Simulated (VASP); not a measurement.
Here is a VASP 6.6.1 calculation.

File INCAR:

```
SYSTEM = BaTiO3
PREC = Accurate
ENCUT = 520
EDIFF = 1E-7
ISMEAR = -1
SIGMA = 0.05
LREAL = .FALSE.
LASPH = .TRUE.
NELM = 100
ALGO = Normal
ISIF = 2
LWAVE = .FALSE.
LCHARG = .FALSE.
GGA = PE
NBANDS = 28
```

KPOINTS

```
Automatic mesh
0
G
  5 5 5
  0 0 0
```

POSCAR

```
BaTiO3
1.0
    2.8276681600      1.6325549700      2.3177316100
   -2.8276681600      1.6325549700      2.3177316100
    0.0000000000     -3.2651099400      2.3177316100
Ba Ti O
1 1 3
Direct
    0.0334731600      0.9884685300      0.0018377600
    0.5061032600      0.5274847800      0.5372321600
    0.4862471500      0.4971470800      0.9711514600
    0.4740898700      0.9864150100      0.4720123700
    0.9787865600      0.4791845900      0.4964662400
```

Potentials or basis: VASP PAW PBE potentials, release 64 (Ba_sv, Ti_sv, O).

Run with:

```console
$ cat potpaw_PBE.64/Ba_sv/POTCAR potpaw_PBE.64/Ti_sv/POTCAR potpaw_PBE.64/O/POTCAR > POTCAR
$ mpirun -np 1 vasp_std > vasp.out
```

(1) Predict the band gap on the k mesh.

(2) Estimate the pressure.

(3) What does it give for the largest force?

## Answers

(1) 2.82 eV (least direct gap 3.30 eV).

(2) 11.4 GPa.

(3) 2.322 eV/Å.

Caveat: the cell stands under pressure; spin-orbit coupling is left out, which moves the levels of the heavy elements; forces of over 1 eV/Å act on the atoms, so gaps and moduli don't describe the material at rest.

Run time: the PBE single point behind this (5 atoms in its input) needed 72 s (wall time) on one MPI rank of Intel Xeon Platinum 8559C (Emerald Rapids). The host was shared with other jobs.
